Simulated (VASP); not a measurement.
# VMo2Se4 (C2/m) in VASP: a series of runs, part 2 of 2

VASP 6.6.1.

## 3. Single point, r2SCAN

Input file POSCAR:

```
VMo2Se4
1.0
    0.0000000000      3.3630230000      0.0000000000
    6.1825170000      0.0000000000      0.0000000000
   -2.7834010000      1.6815120000     -6.0562270000
Se V Mo
4 1 2
Direct
    0.3675000000      0.9726000000      0.2650000000
    0.6325000000      0.0274000000      0.7350000000
    0.8938000000      0.4493000000      0.2124000000
    0.1062000000      0.5507000000      0.7876000000
    0.0000000000      0.0000000000      0.0000000000
    0.2561000000      0.6904000000      0.4878000000
    0.7439000000      0.3096000000      0.5122000000
```

Input file INCAR.step1:

```
SYSTEM = VMo2Se4
  PREC = Accurate
  ENCUT = 520
  ISMEAR = -1
  SIGMA = 0.01
  LREAL = .False.
  LASPH = .True.
  NELM = 100
  NBANDS = 42
  GGA = PE
  ALGO = Normal
  EDIFF = 1E-4
  LWAVE = .True.
  LCHARG = .False.
```

Input file INCAR.step2:

```
SYSTEM = VMo2Se4
  PREC = Accurate
  ENCUT = 520
  EDIFF = 1E-6
  ISMEAR = -1
  SIGMA = 0.01
  LREAL = .False.
  LASPH = .True.
  NELM = 100
  ALGO = Normal
  ISIF = 2
  LWAVE = .False.
  LCHARG = .True.
  METAGGA = R2SCAN
  LMIXTAU = .True.
  LELF = .True.
  LVHAR = .True.
  NBANDS = 42
  ISTART = 1
```

Input file KPOINTS:

```
regular mesh
0
Gamma
  6 3 6
  0 0 0
```

Potentials or basis: VASP PAW PBE potentials, release 64 (Se, V_sv, Mo_sv).

Launch:

```console
> cat potpaw_PBE.64/Se/POTCAR potpaw_PBE.64/V_sv/POTCAR potpaw_PBE.64/Mo_sv/POTCAR > POTCAR
> cp INCAR.step1 INCAR
> mpirun -np 1 vasp_std > vasp.out
> cp INCAR.step2 INCAR
> mpirun -np 1 vasp_std > vasp.out
```

OUTCAR:

```text
SYSTEM = VMo2Se4
   PREC = Accurate
   ENCUT = 520
   EDIFF = 1E-6
   ISMEAR = -1
   LREAL = .False.
   LASPH = .True.
   NELM = 100
   ISIF = 2
   METAGGA = R2SCAN
   ISTART = 1

 ion  position               nearest neighbor table
   1  0.367  0.973  0.265-   5 2.50   5 2.50   7 2.65   7 2.65   6 2.72
   2  0.633  0.027  0.735-   5 2.50   5 2.50   6 2.65   6 2.65   7 2.72
   3  0.894  0.449  0.212-   6 2.48   6 2.48   7 2.49   5 2.54
   4  0.106  0.551  0.788-   7 2.48   7 2.48   6 2.49   5 2.54
   5  0.000  0.000  0.000-   2 2.50   1 2.50   2 2.50   1 2.50   4 2.54   3 2.54   6 3.14   7 3.14

   6  0.256  0.690  0.488-   3 2.48   3 2.48   4 2.49   2 2.65   2 2.65   1 2.72   7 2.95   7 2.95
                             5 3.14
   7  0.744  0.310  0.512-   4 2.48   4 2.48   3 2.49   1 2.65   1 2.65   2 2.72   6 2.95   6 2.95
                             5 3.14

  LATTYP: Found a base centered monoclinic cell.
 ALAT       =    13.3304473447
 B/A-ratio  =     0.2522813311
 C/A-ratio  =     0.4637891618
 COS(beta)  =    -0.4176005393

  Lattice vectors:

 A1 = (  -2.7834010000,  -1.6815110000,  -6.0562270000)
 A2 = (  -2.7834010000,   1.6815120000,  -6.0562270000)
 A3 = (   6.1825170000,   0.0000000000,   0.0000000000)

Analysis of symmetry for initial positions (statically):
=====================================================================
 Subroutine PRICEL returns:
 Original cell was already a primitive cell.

 Routine SETGRP: Setting up the symmetry group for a
 base centered monoclinic supercell.

 Subroutine GETGRP returns: Found  4 space group operations
 (whereof  4 operations were pure point group operations)
 out of a pool of  4 trial point group operations.

The static configuration has the point symmetry C_2h.

Analysis of symmetry for dynamics (positions and initial velocities):
=====================================================================
 Subroutine PRICEL returns:
[... 141 lines left out ...]
  Fermi-wavevector in a.u.,A,eV,Ry     =   1.313248  2.481679 23.464895  1.724621
  Thomas-Fermi vector in A             =   2.443584
   LORBIT       =      0    0 simple, 1 ext, 2 COOP (PROOUT), +10 PAW based schemes
   METAGGA = R2SCAN    functional components
   LHFCALC =     F    Hartree Fock is set to
   AEXX    =    0.0000 exact exchange contribution
   IVDW    =     0    specifies the selected vdW correction
   LEPSILON=     F    determine dielectric tensor
   LRPA    =     F    only Hartree local field effects (RPA)
 non-spin polarized calculation
  energy-cutoff  :      520.00
  volume of cell :      125.92
 maximum number of plane-waves:      3403
 NGX is ok and might be reduce to    28

 number of electron      64.9999999 magnetization

 Free energy of the ion-electron system (eV)
  ---------------------------------------------------
  ext. energy  EPLUGINS =         0.00000000
  ---------------------------------------------------
  free energy    TOTEN  =      -127.31678747 eV

  energy without entropy =     -127.31535704  energy(sigma->0) =     -127.31607226

 E-fermi :   8.2410     XC(G=0): -12.0164

 val. band max:        8.2190224100   @ k =  -0.1667   0.3333   0.0000
 cond. band min:       8.2470600401   @ k =   0.5000   0.0000   0.0000
 fundamental gap:      0.0280376301
 Fermi energy:         8.2410183466

 k-point     1 :       0.0000    0.0000    0.0000
  band No.  band energies     occupation
      1     -58.8939      2.00000
      2     -55.1766      2.00000
      3     -55.1233      2.00000
      4     -31.7295      2.00000
      5     -31.6752      2.00000
      6     -31.5796      2.00000
[... 1069 lines left out ...]
     41      11.1028      0.00000
     42      11.4858      0.00000

 [... further k-points ...]

------------------------ aborting loop because EDIFF is reached ----------------------------------------

  FORCE on cell =-STRESS in cart. coord.  units (eV):
  Direction    XX          YY          ZZ          XY          YZ          ZX
  --------------------------------------------------------------------------------------
  -------------------------------------------------------------------------------------
  Total        1.3980567     -0.0532601      3.7948004      0.0000001     -0.0000003     -0.7595678
  in kB       17.7884478     -0.6776658     48.2838858      0.0000008     -0.0000040     -9.6645101
  external PRESSURE =      21.7982226 kB  Pullay stress =       0.0000000 kB

 VOLUME and BASIS-vectors are now :
 -----------------------------------------------------------------------------
  energy-cutoff  :      520.00
  volume of cell :      125.92
      direct lattice vectors                 reciprocal lattice vectors
     0.000000000  3.363023000  0.000000000     0.000000000  0.297351520  0.082559678
     6.182517000  0.000000000  0.000000000     0.161746421  0.000000000 -0.074337562
    -2.783401000  1.681512000 -6.056227000     0.000000000  0.000000000 -0.165119306

 POSITION                                       TOTAL-FORCE (eV/Angst)
 -----------------------------------------------------------------------------------
      5.27551      1.68151     -1.60490        -0.501275      0.000000     -0.213726
     -1.87640      3.36302     -4.45133         0.501275     -0.000000      0.213726
      2.18661      3.36302     -1.28634        -0.350575     -0.000000      0.472911
      1.21251      1.68151     -4.76988         0.350575      0.000000     -0.472911
      0.00000      0.00000      0.00000         0.000000      0.000000      0.000000
      2.91067      1.68151     -2.95423        -0.811393      0.000000     -0.055549
      0.48845      3.36302     -3.10200         0.811393     -0.000000      0.055549
 -----------------------------------------------------------------------------------
    total drift:                               -0.000000      0.000000     -0.000000

  FREE ENERGIE OF THE ION-ELECTRON SYSTEM (eV)
  ---------------------------------------------------
  free  energy   TOTEN  =      -127.3167874746 eV

  energy  without entropy=     -127.3153570441  energy(sigma->0) =     -127.31607226
```

It took 7.5 min on 1 thread of AMD EPYC 9R45 (Zen 5), shared host; peak memory 0.36 GiB.

What came out:

```yaml
Free_energy: -127.3168 eV
Pressure: 2.2 GPa
Largest_force: 0.813 eV/Å
Band_gap_on_the_k_mesh: zero (an odd number of electrons rules out a gap without spin polarisation)
```

Forces in eV/Å, atoms in the order of the input:
```
Se  -0.501  0.000 -0.214
Se   0.501  0.000  0.214
Se  -0.351  0.000  0.473
Se   0.351  0.000 -0.473
V    0.000  0.000  0.000
Mo  -0.811  0.000 -0.056
Mo   0.811  0.000  0.056
```

Levels at points of the mesh, in eV from the Fermi level:
```tsv
k point	band 29	band 30	band 31	band 32	band 33	band 34	band 35	band 36	band 37	band 38
(0.00, 0.00, 0.00)	-1.54	-1.19	-0.97	-0.80	-0.72	-0.15	0.79	0.97	1.19	1.41
(0.50, 0.00, 0.00)	-2.28	-1.69	-0.60	0.01	0.18	0.95	1.07	1.13	1.26	1.41
(0.00, 0.00, 0.50)	-2.44	-1.06	-0.72	-0.62	-0.34	-0.05	0.18	0.96	1.21	2.24
```

Caveat: the PAW data sets were made with another functional, which shifts forces and pressure a little; an odd number of electrons without spin polarisation forces a metal; a magnetic or distorted state may lie lower; the run has no spin polarisation. With open d or f shells a metallic result of r2SCAN can be an artefact of self-interaction; +U or a hybrid may open a gap.

## 4. Single point, r2SCAN

POSCAR is that of step 3.

Input file INCAR.step1:

```
ALGO     = Normal         # electronic algorithm
EDIFF    = 1E-4           # SCF threshold, eV
ENCUT    = 520            # plane-wave cutoff, eV
GGA      = PE             # functional
ISMEAR   = -1             # smearing method
LASPH    = True           # aspherical terms in the spheres
LCHARG   = False          # write CHGCAR
LREAL    = False          # projectors in reciprocal space
LWAVE    = True           # write WAVECAR
NBANDS   = 42             # bands
NELM     = 80             # most SCF steps
PREC     = Accurate       # precision mode
SIGMA    = 0.1            # smearing width, eV
```

Input file INCAR.step2:

```
ALGO     = Normal         # electronic algorithm
EDIFF    = 1E-6           # SCF threshold, eV
ENCUT    = 520            # plane-wave cutoff, eV
ISIF     = 2              # what is computed and relaxed
ISMEAR   = -1             # smearing method
ISTART   = 1            
LASPH    = True           # aspherical terms in the spheres
LCHARG   = True           # write CHGCAR
LELF     = True           # ELF
LMIXTAU  = True         
LREAL    = False          # projectors in reciprocal space
LVHAR    = True         
LWAVE    = False          # write WAVECAR
METAGGA  = R2SCAN         # meta-GGA
NBANDS   = 42             # bands
NELM     = 80             # most SCF steps
PREC     = Accurate       # precision mode
SIGMA    = 0.1            # smearing width, eV
```

Input file KPOINTS:

```
k-points
0
Gamma
  6 3 6
```

Launch:

```console
> cat potpaw_PBE.64/Se/POTCAR potpaw_PBE.64/V_sv/POTCAR potpaw_PBE.64/Mo_sv/POTCAR > POTCAR
> cp INCAR.step1 INCAR
> mpirun -np 1 vasp_std > vasp.out
> cp INCAR.step2 INCAR
> mpirun -np 1 vasp_std > vasp.out
```

It took 6.7 min on 1 thread of AMD EPYC 9R45 (Zen 5), shared host; peak memory 0.36 GiB.

Results (log left out):

```
Free energy            : -127.4081 eV
Pressure               : 2.3 GPa
Largest force          : 0.847 eV/Å
Band gap on the k mesh : zero (an odd number of electrons rules out a gap without spin polarisation)
```

Forces on the atoms (eV/Å):
```
Se  -0.531  0.000 -0.194
Se   0.531  0.000  0.194
Se  -0.324  0.000  0.602
Se   0.324  0.000 -0.602
V    0.000  0.000  0.000
Mo  -0.840  0.000 -0.110
Mo   0.840  0.000  0.110
```

Stress tensor (GPa, compression positive):
```
 1.88  0.00 -0.78
 0.00  0.46  0.00
-0.78  0.00  4.68
```

Levels at points of the mesh, in eV from the Fermi level:
| k point | band 31 | band 32 | band 33 | band 34 | band 35 | band 36 |
| --- | --- | --- | --- | --- | --- | --- |
| (0.00, 0.00, 0.00) | -0.97 | -0.78 | -0.71 | -0.13 | 0.78 | 0.97 |
| (0.50, 0.00, 0.00) | -0.58 | 0.02 | 0.20 | 0.95 | 1.07 | 1.14 |
| (0.00, 0.00, 0.50) | -0.72 | -0.59 | -0.34 | -0.06 | 0.21 | 0.95 |

Caveat: the PAW data sets were made with another functional, which shifts forces and pressure a little; an odd number of electrons without spin polarisation forces a metal; a magnetic or distorted state may lie lower; the run has no spin polarisation. With open d or f shells a metallic result of r2SCAN can be an artefact of self-interaction; +U or a hybrid may open a gap.

The gap in the log of VASP goes by the Fermi energy; the results here count the filled bands.